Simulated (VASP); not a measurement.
Input of a VASP 6.6.1 run:

The input INCAR:

```
PREC = Accurate
ENCUT = 520
EDIFF = 1E-6
ISMEAR = 0
SIGMA = 0.1
LREAL = F
LASPH = T
NELM = 100
ALGO = Fast
ISIF = 2
LWAVE = F
LCHARG = T
GGA = PE
LELF = T
LVHAR = T
NBANDS = 30
```

File KPOINTS:

```
Automatic mesh
0
Gamma
  12 12 12
```

The input POSCAR:

```
Cu3O2
1.0
    2.9625264209      1.7104154266      2.1977142604
   -2.9625264209      1.7104154266      2.1977142604
    0.0000000000     -3.4208308531      2.1977142605
Cu O
3 2
Direct
    0.0000000000      0.5000000000      0.5000000000
    0.5000000000      0.0000000000      0.5000000000
    0.5000000000      0.5000000000      0.0000000000
    0.2369259852      0.2369259852      0.2369259852
    0.7630740148      0.7630740148      0.7630740148
```

Potentials or basis: VASP PAW PBE potentials, release 64 (Cu, O).

Launch:

```sh
$ cat potpaw_PBE.64/Cu/POTCAR potpaw_PBE.64/O/POTCAR > POTCAR
$ mpirun -np 1 vasp_std > vasp.out
```

Task: Predict the pressure.

Result: 0.8 GPa.

Task: Estimate the band gap on the k mesh.

Result: Zero (an odd number of electrons rules out a gap without spin polarisation).

Task: Estimate the largest force.

Result: 0.083 eV/Å.

Forces on the atoms (eV/Å):
```
Cu   0.000  0.000  0.000
Cu   0.000  0.000  0.000
Cu   0.000  0.000  0.000
O    0.000  0.000 -0.083
O    0.000  0.000  0.083
```

With open d or f shells a metallic result of PBE can be an artefact of self-interaction; +U or a hybrid may open a gap.

The PBE single point behind this (5 atoms in its input) took 8.1 min (wall time) on one MPI rank of virtual AMD Turin. The host was shared with other jobs, which can slow a run.
